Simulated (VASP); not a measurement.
Sc, 3 atoms in the cell. It takes space group P6/mmm (No. 191, hexagonal). The conventional cell has a = 5.125 Å, b = 5.125 Å, c = 3.202 Å, α = 90.00°, β = 90.00°, γ = 120.00°. Sc (site symmetry 6/mmm) has 14 Sc at 3.20 to 3.36 Å within 4.2 Å. Sc (site symmetry -6m2) has 11 Sc at 2.96 to 3.36 Å within 3.9 Å. This isn't the form of Sc at room conditions, which is hcp.

```yaml
Program: VASP 6.6.1
Task: single point
Functional: revPBE
Potentials_or_basis: VASP PAW PBE potentials, release 64 (Sc_sv)
Cutoff: 520 eV
k_mesh: 8 × 8 × 11
Occupations: fermi-dirac, width 0.1 eV
Spin: no spin polarisation
Dipole_correction: no
Further_INCAR_settings: ALGO = Normal; EDIFF = 1e-07; NBANDS = 24
```

Potentials or basis: VASP PAW PBE potentials, release 64 (Sc_sv).

Launch:

```console
$ cat potpaw_PBE.64/Sc_sv/POTCAR > POTCAR
$ mpirun -np 1 vasp_std > vasp.out
```

Hardware: 1 thread of Intel(R) Xeon(R) Platinum 8259CL CPU @ 2.50GHz (Skylake/Cascade Lake), with other jobs on the host.

Q: How long does it take, and how much memory?

A: Run time: 99 s on 1 thread of Intel(R) Xeon(R) Platinum 8259CL CPU @ 2.50GHz (Skylake/Cascade Lake), on a shared host, peak memory 0.23 GiB. Counts: scf iterations 14, k points 60.
